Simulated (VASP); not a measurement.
Input of a VASP 6.6.1 run:

File INCAR:

```
PREC = Accurate
ENCUT = 600
EDIFF = 1E-6
ISMEAR = -1
SIGMA = 0.15
LREAL = False
LASPH = True
NELM = 120
ALGO = Normal
ISIF = 2
LWAVE = False
LCHARG = True
GGA = PE
LELF = True
LVHAR = True
NBANDS = 19
GGA_COMPAT = False
```

KPOINTS

```
regular mesh
0
Gamma
  12 12 12
```

POSCAR

```
Sr2C
1.0
    0.0000000000      3.3851000000      3.3851000000
    3.3851000000      0.0000000000      3.3851000000
    3.3851000000      3.3851000000      0.0000000000
C Sr
1 2
Direct
    0.0000000000      0.0000000000      0.0000000000
    0.2500000000      0.2500000000      0.2500000000
    0.7500000000      0.7500000000      0.7500000000
```

Potentials or basis: VASP PAW PBE potentials, release 64 (C, Sr_sv).

Launch:

```bash
$ cat potpaw_PBE.64/C/POTCAR potpaw_PBE.64/Sr_sv/POTCAR > POTCAR
$ mpirun -np 1 vasp_std > vasp.out
```

(1) Predict the pressure.

(2) What does it give for the band gap on the k mesh?

## Answers

(1) -0.2 GPa.

(2) zero (bands 12 and 13 overlap by 0.09 eV).

Cost: the PBE single point behind this (3 atoms in its input) took 2 min of wall time on one MPI rank of Intel Xeon 8481C. The host was shared, so the time is rough.
